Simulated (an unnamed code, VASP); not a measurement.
## Two plane-wave programs on Al24N23

```xyz
47
Lattice="-4.6695 2.6959 4.9810 4.6695 -2.6959 4.9810 4.6695 8.0878 -4.9810" Properties=species:S:1:pos:R:3 pbc="T T T"
Al    0.0704    1.7543    0.0262
Al   -0.0086    1.8049    4.9649
Al    3.1025    1.7976    4.9494
Al    3.1238    1.8016   -0.0012
Al    1.5660    4.5024    4.9842
Al    1.5475    4.4810    0.0119
Al    4.6707    4.4954    0.0004
Al   -0.0003    7.1896    0.0005
Al    3.1125    7.1791    0.0009
Al    7.7910    4.5082    0.0121
Al   -3.1079    1.7880    4.9782
Al    1.5525   -0.8880    4.9487
Al    1.5585    0.8940    2.4009
Al    1.5732    0.8913    7.4376
Al   -0.0984    3.5459    2.5011
Al    4.6875    0.8868    2.4950
Al   -1.5608    6.3110    2.4888
Al    3.1003    3.5911    2.4879
Al    6.2311    3.6241    2.4964
Al    1.5360    6.2737    2.4954
Al    4.6545    6.2858    2.4874
Al    4.6685    6.3041   -2.4938
Al   -1.5349    0.8881    7.4748
Al   -1.5522    1.0124    2.4966
N     0.0085    1.7936    6.8712
N    -1.5822    4.5372    1.8618
N     3.1399    1.7964    1.9020
N     6.2294    1.8238    1.9102
N     1.5066    4.4476    1.9152
N     4.6590    4.4941    1.9026
N    -0.0051    7.1992    1.9027
N     3.0958    7.1729    1.9080
N     3.1290    7.2552   -3.0657
N     1.5749   -0.9256    1.9007
N     1.5126   -0.8958    6.8424
N     1.5340    0.9127    4.3235
N    -3.0658    3.5700    4.3461
N     0.0121    3.6083    4.4059
N     4.6690    0.8661    4.4154
N     3.1116    3.5966   -0.5868
N     3.1164    3.5993    4.3837
N     1.5533    6.2819   -0.5807
N     1.5644    6.3001    4.3995
N     4.6700    6.2932    4.3931
N     4.6689    6.2870   -0.5976
N     3.1402   -1.7802    4.4128
N    -1.5575    0.8848    4.4018
```

Alike in both runs: task single point; functional PBE; k mesh 2 × 2 × 2; occupations gaussian, width 0.05 eV; collinear spin.

```csv
,VASP,unnamed code
version,VASP 6.6.1,unnamed code
potentials or method,"VASP PAW PBE potentials, release 64 (Al, N)","scalar-relativistic, plane waves, PAW"
plane-wave cutoff (eV),520,420
valence electrons in the cell,187,187
```

The unnamed code gave:

* gap on the k mesh at the Fermi level (eV): none
* rms of the force components (eV/Å): 0.043
* net moment per atom (μB): 0.00

**Question.** What did VASP give for the same quantities?

**Answer.** gap on the k mesh at the Fermi level (eV): none; rms of the force components (eV/Å): 0.044; net moment per atom (μB): 0.00.

Atom by atom the forces differ by 0.003 eV/Å (rms over components). A gap of «none» marks a metal or a gap that the smearing closes. The functional is the same, so the differences come from potentials, cutoffs and numerics. The unnamed code's warnings: filled band counts differ across k points, seeded moment not kept.

The k mesh is coarse, so the values compare programs but aren't converged.

Run times:

- unnamed code: 6.0 min of wall time on 4 threads of an Intel Xeon Platinum 8259CL (Skylake/Cascade Lake), started by `dft run input.yaml --threads 4 --pin off --max-ram 10240MiB --backend cpu --events-out ev --progress --plain --runs-dir out`.

Each time is that of a single run on a host shared with other jobs, which can slow it. A run may also have computed things that aren't shown. The unnamed code was a development build.
